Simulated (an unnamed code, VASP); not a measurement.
# Two plane-wave programs on Ca2MgN

```
Ca Mg N
1.0
     3.10553   -1.79874    0.00000
     3.10553    1.79874    0.00000
    -0.01191    0.00000    8.23097
Ca Mg N
2 1 1
Direct
  0.66628 0.66628 0.27556
  0.33372 0.33372 0.72444
  0.00000 0.00000 0.00000
  0.33221 0.33221 0.15835
```

Alike in both runs: task single point; functional BLYP; k mesh 6 × 6 × 2; occupations gaussian, width 0.1 eV; no spin polarisation.

```csv
,VASP,unnamed code
version,VASP 6.6.1,unnamed code
potentials or method,"VASP PAW PBE potentials, release 64 (Ca_sv, Mg, N)","scalar-relativistic, plane waves, PAW"
plane-wave cutoff (eV),600,420
valence electrons in the cell,27,35
```

|  | VASP | unnamed code | unnamed code less VASP |
| --- | --- | --- | --- |
| gap on the k mesh at the Fermi level (eV) | none | none | - |
| pressure (GPa) | 4.2 | 4.1 | -0.10 |
| traceless stress, the component that is largest in VASP (GPa) | 0.82 | 0.88 | +0.060 |
| rms of the force components (eV/Å) | 0.808 | 0.793 | -0.0150 |

VASP's potentials were made for PBE, not for BLYP. Atom by atom the forces differ by 0.021 eV/Å (rms over components). A gap of «none» marks a metal or a gap that the smearing closes. VASP's potentials hold 27 valence electrons a cell and the unnamed code's 35, so a difference there can come from the potentials and not from the codes.

The k mesh is coarse, so the values compare programs but aren't converged.

How long it took:

- unnamed code: 2.7 s of wall time on 1 thread (processor not recorded), started by `dft run input.yaml --threads 1 --pin off --max-ram 1331MiB --backend cpu --events-out ev --progress --plain --runs-dir out`.

Each run was timed once on a shared host, so it is rough. A time includes anything else that the run computed. The unnamed code was a development build. These times show the scale of the cost.
